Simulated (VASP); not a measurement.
Wanted: the native input for a VASP 6.6.1 run.

```
Task                   : relaxation of cell and atoms
Functional             : PBE
Potentials or basis    : VASP PAW PBE potentials, release 64 (P, C)
Cutoff                 : 600 eV
k mesh                 : 3 × 3 × 3
Occupations            : gaussian, width 0.2 eV
Spin                   : no spin polarisation
Dipole correction      : no
Further INCAR settings : ALGO = Normal; EDIFF = 1e-07; IBRION = 2; EDIFFG = -0.08; NSW = 36; ISIF = 3
```

The structure of P3C lies in POSCAR:

```
P3C
1.0
    4.9055260200      0.0000000000      0.0000000000
    0.0000000000      4.9055260200      0.0000000000
    0.0000000000      0.0000000000      4.9055260200
P C
6 2
Direct
    0.2500000000      0.0000000000      0.5000000000
    0.7500000000      0.0000000000      0.5000000000
    0.0000000000      0.5000000000      0.2500000000
    0.0000000000      0.5000000000      0.7500000000
    0.5000000000      0.7500000000      0.0000000000
    0.5000000000      0.2500000000      0.0000000000
    0.0000000000      0.0000000000      0.0000000000
    0.5000000000      0.5000000000      0.5000000000
```

The cell was generated, and may not be a known phase.

The input as run:

INCAR

```
PREC = Accurate
ENCUT = 600
EDIFF = 1E-7
ISMEAR = 0
SIGMA = 0.2
LREAL = False
LASPH = True
NELM = 120
ALGO = Normal
ISIF = 3
LWAVE = False
LCHARG = False
GGA = PE
IBRION = 2
NSW = 36
EDIFFG = -0.08
GGA_COMPAT = False
NELMIN = 4
```

KPOINTS

```
regular mesh
0
Gamma
  3 3 3
```

Potentials or basis: VASP PAW PBE potentials, release 64 (P, C).

Launch:

```sh
$ cat potpaw_PBE.64/P/POTCAR potpaw_PBE.64/C/POTCAR > POTCAR
$ mpirun -np 1 vasp_std > vasp.out
```

Results of the run:

- Relaxed volume: 12.86 Å³/atom
- Relaxed cell: a = 4.685 Å, b = 4.685 Å, c = 4.685 Å, α = 90.00°, β = 90.00°, γ = 90.00°
- Space group after relaxing (to 0.1 Å): Pm-3n (No. 223)
- Energy gained by relaxing: 73.6 meV/atom
- Ionic steps: 3
- Pressure after relaxing: 0.0 GPa
- Band gap on the k mesh: zero (bands 19 and 20 overlap by 2.61 eV)

Caveat: the k points lie up to 0.45 Å⁻¹ apart in the final cell, too coarse for converged energies and pressures of a metal.

It took 42 s on 1 thread of Intel Xeon 8481C, on a shared host, peak memory 0.24 GiB.
